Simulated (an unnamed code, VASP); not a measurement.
**Fe5Pt in VASP and in the unnamed code**

```xyz
6
Lattice="2.5901 0.0000 0.0000 -1.2951 2.2431 0.0000 0.0000 0.0000 12.5273" Properties=species:S:1:pos:R:3 pbc="T T T"
Fe    0.0000    1.4954    8.4749
Fe    0.0000    1.4954    0.0388
Fe    0.0000    1.4954    3.9946
Fe    1.2951    0.7477   10.5980
Fe    1.2951    0.7477    1.9880
Pt    1.2951    0.7477    6.2242
```

Alike in both runs: functional PBE; k mesh 6 × 6 × 2; occupations gaussian, width 0.1 eV; collinear spin.

The unnamed code relaxed the structure, and its values are those at the end. VASP's run is a single point on that final structure, the one shown.

|  | VASP | unnamed code |
| --- | --- | --- |
| version | VASP 6.6.1 | unnamed code |
| potentials or method | VASP PAW PBE potentials, release 64 (Fe, Pt), cutoff 520 eV | scalar-relativistic, plane waves, PAW |
| valence electrons in the cell | 50 | 98 |

|  | VASP | unnamed code | unnamed code less VASP |
| --- | --- | --- | --- |
| gap on the k mesh at the Fermi level (eV) | none | none | - |
| pressure (GPa) | -0.1 | 0.0 | +0.05 |
| rms of the force components (eV/Å) | 0.009 | 0.003 | -0.0065 |
| net moment per atom (μB) | 0.34 | 0.33 | -0.006 |
| size of the moment on the site where the two differ most (μB) | 1.65 | 1.60 | -0.047 |

Site moments also hang on the region over which each program counts them. A gap of «none» marks a metal or a gap that the smearing closes. VASP's potentials hold 50 valence electrons a cell and the unnamed code's 98, so a difference there can come from the potentials and not from the codes.

The k mesh is coarse, so the values compare programs but aren't converged. Spin-orbit coupling is off throughout.

How long it took:

|  | VASP | unnamed code |
| --- | --- | --- |
| wall time | not given | 236 s |
| run on | 1 core | 4 threads |
| processor | Intel Xeon Platinum 8488C (Sapphire Rapids) | Intel Xeon at 2.5 GHz (Skylake/Cascade Lake) |
| launch command | `mpirun -np 1 vasp_std > vasp.out` | `dft run input.yaml --threads 4 --pin off --max-ram 8192MiB --backend cpu --events-out ev --progress --plain --runs-dir out` |

Each run was timed once on a shared host, so it is rough. The unnamed code's time covers its whole relaxation, of 6 steps. The unnamed code was a development build. These times show the scale of the cost.
